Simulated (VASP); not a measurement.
# Sc2GaN3 (P-6m2) in VASP: relaxation of cell and atoms with PBE

Aim: the relaxation of cell and atoms of Sc2GaN3 with PBE.

All numbers are computed with VASP 6.6.1; they aren't measurements. Logs are shortened: lines on timing, memory, paths and dates and some standing lists are left out, and cuts for length are marked.

### 1 The cell of the first run

The structure is hexagonal, space group P-6m2 (No. 187). The conventional cell has a = 3.663 Å, b = 3.663 Å, c = 7.231 Å, α = 90.00°, β = 90.00°, γ = 120.00°. Sc (site symmetry 3m) has 9 N at 2.77 to 2.79 Å and 3 Ga at 2.79 Å and 8 Sc at 3.59 to 3.66 Å within 3.7 Å. Ga (site symmetry -6m2) has 3 N at 2.11 Å and 6 Sc at 2.79 Å within 2.8 Å. N (site symmetry -6m2) has 3 N at 2.11 Å and 6 Sc at 2.77 Å within 2.8 Å. Within 2.8 Å of N (site symmetry -6m2) lie 3 Ga at 2.11 Å and 6 Sc at 2.79 Å. N (site symmetry -6m2) has 3 N at 2.11 Å and 6 Sc at 2.77 Å within 2.8 Å.

The cell was generated, and may not be a known phase.

### 2 Relaxation of cell and atoms, PBE

Input file INCAR:

```
PREC     = Accurate       # precision mode
ENCUT    = 600            # plane-wave cutoff, eV
EDIFF    = 1E-7           # SCF threshold, eV
ISMEAR   = 0              # smearing method
SIGMA    = 0.15           # smearing width, eV
LREAL    = F              # projectors in reciprocal space
LASPH    = T              # aspherical terms in the spheres
NELM     = 120            # most SCF steps
ALGO     = Normal         # electronic algorithm
ISIF     = 3              # what is computed and relaxed
LWAVE    = F              # write WAVECAR
LCHARG   = F              # write CHGCAR
GGA      = PE             # functional
IBRION   = 2              # ionic algorithm
NSW      = 36             # ionic steps
EDIFFG   = -0.08          # ionic threshold
GGA_COMPAT= F            
NELMIN   = 4
```

Input file KPOINTS:

```
regular mesh
0
Gamma
  4 4 2
```

Input file POSCAR:

```
Sc2GaN3
1.0
    3.6631204100      0.0000000000      0.0000000000
   -1.8315602000      3.1723553300      0.0000000000
    0.0000000000      0.0000000000      7.2310883700
Sc Ga N
2 1 3
Direct
    0.3333333300      0.6666666700      0.7520078400
    0.3333333300      0.6666666700      0.2479921600
    0.6666666700      0.3333333300      0.5000000000
    0.6666666700      0.3333333300      0.0000000000
    0.0000000000      0.0000000000      0.5000000000
    0.0000000000      0.0000000000      0.0000000000
```

Potentials or basis: VASP PAW PBE potentials, release 64 (Sc_sv, Ga_d, N).

On the command line:

```
> cat potpaw_PBE.64/Sc_sv/POTCAR potpaw_PBE.64/Ga_d/POTCAR potpaw_PBE.64/N/POTCAR > POTCAR
> mpirun -np 1 vasp_std > vasp.out
```

OUTCAR:

```text
PREC = Accurate
   ENCUT = 600
   EDIFF = 1E-7
   ISMEAR = 0
   LREAL = F
   LASPH = T
   NELM = 120
   ISIF = 3
   GGA = PE
   IBRION = 2
   NSW = 36
   EDIFFG = -0.08
   NELMIN = 4

 ion  position               nearest neighbor table
   1  0.333  0.667  0.752-   3 2.79   3 2.79   3 2.79
   2  0.333  0.667  0.248-   3 2.79   3 2.79   3 2.79
   3  0.667  0.333  0.500-   5 2.11   5 2.11   5 2.11   2 2.79   1 2.79   2 2.79   1 2.79   1 2.79
                             2 2.79
   4  0.667  0.333  0.000-
   5  0.000  0.000  0.500-   3 2.11   3 2.11   3 2.11
   6  0.000  0.000  0.000-

  LATTYP: Found a hexagonal cell.
 ALAT       =     3.6631204100
 C/A-ratio  =     1.9740242090

  Lattice vectors:

 A1 = (   3.6631204100,   0.0000000000,   0.0000000000)
 A2 = (  -1.8315602000,   3.1723553300,   0.0000000000)
 A3 = (   0.0000000000,   0.0000000000,   7.2310883700)

Analysis of symmetry for initial positions (statically):
=====================================================================
 Subroutine PRICEL returns:
 Original cell was already a primitive cell.

 Routine SETGRP: Setting up the symmetry group for a
 hexagonal supercell.

 Subroutine GETGRP returns: Found 12 space group operations
 (whereof 12 operations were pure point group operations)
 out of a pool of 24 trial point group operations.

The static configuration has the point symmetry D_3h.

Analysis of symmetry for dynamics (positions and initial velocities):
=====================================================================
 Subroutine PRICEL returns:
 Original cell was already a primitive cell.

 Routine SETGRP: Setting up the symmetry group for a
 hexagonal supercell.

 Subroutine GETGRP returns: Found 12 space group operations
 (whereof 12 operations were pure point group operations)
 out of a pool of 24 trial point group operations.

The dynamic configuration has the point symmetry D_3h.

 Subroutine INISYM returns: Found 12 space group operations
 (whereof 12 operations are pure point group operations),
 and found     1 'primitive' translations

----------------------------------------------------------------------------------------

                                     Primitive cell

  volume of cell :      84.0305

  direct lattice vectors                    reciprocal lattice vectors
     3.663120410  0.000000000  0.000000000     0.272991299  0.157611600  0.000000000
    -1.831560200  3.172355330  0.000000000     0.000000000  0.315223200  0.000000000
     0.000000000  0.000000000  7.231088370     0.000000000  0.000000000  0.138291769

  length of vectors
     3.663120410  3.663120406  7.231088370     0.315223200  0.315223200  0.138291769

  position of ions in fractional coordinates (direct lattice)
     0.333333330  0.666666670  0.752007840
     0.333333330  0.666666670  0.247992160
     0.666666670  0.333333330  0.500000000
     0.666666670  0.333333330  0.000000000
     0.000000000  0.000000000  0.500000000
     0.000000000  0.000000000  0.000000000

  ion indices of the primitive-cell ions
   primitive index   ion index
                 1           1
                 2           2
                 3           3
                 4           4
                 5           5
                 6           6

----------------------------------------------------------------------------------------

 KPOINTS: regular mesh

Automatic generation of k-mesh.
 Grid dimensions read from file:
 generate k-points for:    4    4    2

 Generating k-lattice:

  Cartesian coordinates                     Fractional coordinates (reciprocal lattice)
     0.068247825  0.039402900  0.000000000     0.250000000  0.000000000  0.000000000
     0.000000000  0.078805800  0.000000000     0.000000000  0.250000000  0.000000000
     0.000000000  0.000000000  0.069145884     0.000000000  0.000000000  0.500000000

  Length of vectors
     0.078805800  0.078805800  0.069145884

  Shift w.r.t. Gamma in fractional coordinates (k-lattice)
     0.000000000  0.000000000  0.000000000

 Subroutine IBZKPT returns following result:
 ===========================================

 Found      8 irreducible k-points:

 Following reciprocal coordinates:
            Coordinates               Weight
  0.000000  0.000000  0.000000      1.000000
  0.250000  0.000000  0.000000      6.000000
  0.500000  0.000000  0.000000      3.000000
  0.250000  0.250000  0.000000      6.000000
  0.000000  0.000000  0.500000      1.000000
  0.250000  0.000000  0.500000      6.000000
  0.500000  0.000000  0.500000      3.000000
  0.250000  0.250000  0.500000      6.000000
   k-points           NKPTS =      8   k-points in BZ     NKDIM =      8   number of bands    NBANDS=     30
   number of dos      NEDOS =    301   number of ions     NIONS =      6
   total plane-waves  NPLWV =  54000
   dimension x,y,z NGX =    30 NGY =   30 NGZ =   60
   dimension x,y,z NGXF=    60 NGYF=   60 NGZF=  120
   ions per type =               2   1   3
   NGX,Y,Z   is equivalent  to a cutoff of  13.62, 13.62, 13.79 a.u.
   NGXF,Y,Z  is equivalent  to a cutoff of  27.23, 27.23, 27.59 a.u.
 SYSTEM =  unknown system
   PREC   = accura    normal or accurate (medium, high low for compatibility)
   ISTART =      0    job   : 0-new  1-cont  2-samecut
   ICHARG =      2    charge: 1-file 2-atom 10-const
   ISPIN  =      1    spin polarized calculation?
   LNONCOLLINEAR =      F non collinear calculations
   LSORBIT =      F    spin-orbit coupling
   LASPH  =      T    aspherical Exc in radial PAW
   ENCUT  =  600.0 eV  44.10 Ry    6.64 a.u.   7.32  7.32 14.44*2*pi/ulx,y,z
   NELM   =    120;   NELMIN=  4; NELMDL= -5     # of ELM steps
   EDIFF  = 0.1E-06   stopping-criterion for ELM
   LREAL  =      F    real-space projection
   EDIFFG = -.8E-01   stopping-criterion for IOM
   NSW    =     36    number of steps for IOM
   IBRION =      2    ionic relax: 0-MD 1-quasi-New 2-CG
   NFREE  =      1    steps in history (QN), initial steepest desc. (CG)
   ISIF   =      3    stress and relaxation
   ISYM   =      2    0-nonsym 1-usesym 2-fastsym
   POTIM  = 0.5000    time-step for ionic-motion
   TEBEG  =    0.0;   TEEND  =   0.0 temperature during run
   PSTRESS=    0.0 pullay stress
   NELECT =      50.0000    total number of electrons
   NUPDOWN=      -1.0000    fix difference up-down
   EMIN   =  10.00;   EMAX   =-10.00  energy-range for DOS
   EFERMI =   0.00;   METHOD = LEGACY
   ISMEAR =     0;   SIGMA  =   0.15  broadening in eV -4-tet -1-fermi 0-gaus
   EFERMI_NEDOS =   21; number of points for ismear=-14 and -15
   IALGO  =     38    algorithm
   IMIX   =      4    mixing-type and parameters
     AMIX     =   0.40;   BMIX     =  1.00
     AMIX_MAG =   1.60;   BMIX_MAG =  1.00
  volume/ion in A,a.u.               =      14.01        94.51
  Fermi-wavevector in a.u.,A,eV,Ry     =   1.376953  2.602065 25.796658  1.896001
  Thomas-Fermi vector in A             =   2.502151
   LORBIT       =      0    0 simple, 1 ext, 2 COOP (PROOUT), +10 PAW based schemes
   GGA     = PE    functional components
   LHFCALC =     F    Hartree Fock is set to
   AEXX    =    0.0000 exact exchange contribution
   IVDW    =     0    specifies the selected vdW correction
   LEPSILON=     F    determine dielectric tensor
   LRPA    =     F    only Hartree local field effects (RPA)
 conjugate gradient relaxation of ions
 non-spin polarized calculation
 Gauss-broadening in eV      SIGMA  =   0.15
  energy-cutoff  :      600.00
  volume of cell :       84.03
 maximum number of plane-waves:      2828
 NGX is ok and might be reduce to    30

--------------------------------------- Ionic step        1  -------------------------------------------

 number of electron      49.9999999 magnetization

 Free energy of the ion-electron system (eV)
  ---------------------------------------------------
  ext. energy  EPLUGINS =         0.00000000
  ---------------------------------------------------
  free energy    TOTEN  =       -37.65954947 eV

  energy without entropy =      -37.62416778  energy(sigma->0) =      -37.64185863

------------------------ aborting loop because EDIFF is reached ----------------------------------------

  FORCE on cell =-STRESS in cart. coord.  units (eV):
  Direction    XX          YY          ZZ          XY          YZ          ZX
  --------------------------------------------------------------------------------------
  -------------------------------------------------------------------------------------
  Total       -6.5309511     -6.5309511     -8.4218692     -0.0000000     -0.0000000      0.0000000
  in kB     -124.5232154   -124.5232152   -160.5766462     -0.0000002     -0.0000000      0.0000000
  external PRESSURE =    -136.5410256 kB  Pullay stress =       0.0000000 kB
[... 101 lines left out ...]
  FREE ENERGIE OF THE ION-ELECTRON SYSTEM (eV)
  ---------------------------------------------------
  free  energy   TOTEN  =       -39.3272370196 eV

  energy  without entropy=      -39.3066175093  energy(sigma->0) =      -39.31692726

[... ionic steps 4 to 7 ...]

--------------------------------------- Ionic step        8  -------------------------------------------

 number of electron      50.0000011 magnetization

------------------------ aborting loop because EDIFF is reached ----------------------------------------

  FORCE on cell =-STRESS in cart. coord.  units (eV):
  Direction    XX          YY          ZZ          XY          YZ          ZX
  --------------------------------------------------------------------------------------
  -------------------------------------------------------------------------------------
  Total       -0.2903268     -0.2903268      0.5833031     -0.0000000      0.0000000     -0.0000000
  in kB       -6.3363242     -6.3363241     12.7304756     -0.0000000      0.0000000     -0.0000000
  external PRESSURE =       0.0192758 kB  Pullay stress =       0.0000000 kB
[... 65 lines left out ...]
  energy  without entropy=      -39.9835462283  energy(sigma->0) =      -40.00885582

--------------------------------------- Ionic step       10  -------------------------------------------

 number of electron      50.0000002 magnetization

 Free energy of the ion-electron system (eV)
  ---------------------------------------------------
  ext. energy  EPLUGINS =         0.00000000
  ---------------------------------------------------
  free energy    TOTEN  =       -40.04288598 eV

  energy without entropy =      -39.99568179  energy(sigma->0) =      -40.01928389

 E-fermi :   6.1813     XC(G=0): -11.5035

 val. band max:        6.1323700445   @ k =   0.5000   0.0000   0.5000
 cond. band min:       6.2720025961   @ k =   0.0000   0.0000   0.0000
 fundamental gap:      0.1396325516
 Fermi energy:         6.1813101583

 k-point     1 :       0.0000    0.0000    0.0000
  band No.  band energies     occupation
      1     -43.2325      2.00000
      2     -43.0942      2.00000
      3     -22.4334      2.00000
      4     -21.7443      2.00000
      5     -21.7443      2.00000
      6     -21.6322      2.00000
[... 286 lines left out ...]
  FREE ENERGIE OF THE ION-ELECTRON SYSTEM (eV)
  ---------------------------------------------------
  free  energy   TOTEN  =       -40.0428859840 eV

  energy  without entropy=      -39.9956817944  energy(sigma->0) =      -40.01928389

 reached required accuracy - stopping structural energy minimisation
```

Run time: 6.1 min. Hardware: 1 thread of Intel Xeon 8481C, shared host; peak memory 0.25 GiB.

Results:

| Item | Value |
| --- | --- |
| Free energy | -40.0429 eV |
| Relaxed volume | 12.42 Å³/atom |
| Relaxed cell | a = 3.499 Å, b = 3.499 Å, c = 7.031 Å, α = 90.00°, β = 90.00°, γ = 120.00° |
| Space group after relaxing (to 0.1 Å) | P-6m2 (No. 187) |
| Energy gained by relaxing | 397.2 meV/atom |
| Ionic steps | 10 |
| Pressure after relaxing | -0.2 GPa |
| Largest force after relaxing | 0.026 eV/Å |
| Band gap on the k mesh | zero (bands 25 and 26 overlap by 0.67 eV) |

Forces in eV/Å, atoms in the order of the input:
```
Sc   0.000  0.000  0.026
Sc   0.000  0.000 -0.026
Ga   0.000  0.000  0.000
N    0.000  0.000  0.000
N    0.000  0.000  0.000
N    0.000  0.000  0.000
```

The path:
| step | energy change (eV) | largest force (eV/Å) | pressure (GPa) | volume (Å³) |
| --- | --- | --- | --- | --- |
| 1 | 0.0000 | 3.2537 | -13.65 | 84.03 |
| 2 | -1.5980 | 2.9195 | 3.27 | 70.33 |
| 3 | -1.6677 | 2.2768 | 11.81 | 66.81 |
| 4 | -2.1997 | 0.4359 | 9.14 | 68.69 |
| 5 | -2.2026 | 0.1641 | 9.21 | 68.55 |
| 6 | -2.3086 | 0.5024 | -4.03 | 75.50 |
| 7 | -2.3373 | 0.2965 | -0.24 | 73.19 |
| 8 | -2.3591 | 0.2919 | 0.00 | 73.41 |
| 9 | -2.3746 | 0.2812 | 0.56 | 73.79 |
| 10 | -2.3833 | 0.0258 | -0.19 | 74.54 |

Final structure:
```xyz
6
Lattice="3.4988 0.0000 0.0000 -1.7494 3.0300 0.0000 0.0000 0.0000 7.0315" Properties=species:S:1:pos:R:3 pbc="T T T"
Sc    0.0000    2.0200    5.7439
Sc    0.0000    2.0200    1.2876
Ga    1.7494    1.0100    3.5157
N     1.7494    1.0100    7.0315
N     0.0000    0.0000    3.5157
N     0.0000    0.0000    7.0315
```

Levels at points of the mesh, in eV from the Fermi level:
| k point | band 21 | band 22 | band 23 | band 24 | band 25 | band 26 | band 27 | band 28 | band 29 | band 30 |
| --- | --- | --- | --- | --- | --- | --- | --- | --- | --- | --- |
| (0.00, 0.00, 0.00) | -3.08 | -3.08 | -2.51 | -1.33 | -1.33 | -0.14 | 0.09 | 1.81 | 1.81 | 3.34 |
| (0.50, 0.00, 0.00) | -3.68 | -3.36 | -2.81 | -0.52 | 0.53 | 1.15 | 1.40 | 1.90 | 2.29 | 2.97 |
| (0.00, 0.00, 0.50) | -3.11 | -3.11 | -2.08 | -1.32 | -1.32 | 0.15 | 0.16 | 1.85 | 1.85 | 2.57 |
| (0.50, 0.00, 0.50) | -3.49 | -3.35 | -3.26 | -0.58 | -0.05 | 1.26 | 1.41 | 1.60 | 2.84 | 3.08 |

Caveat: the k points lie up to 0.52 Å⁻¹ apart in the final cell, too coarse for converged energies and pressures of a metal.

The gap in the log of VASP goes by the Fermi energy; the results here count the filled bands.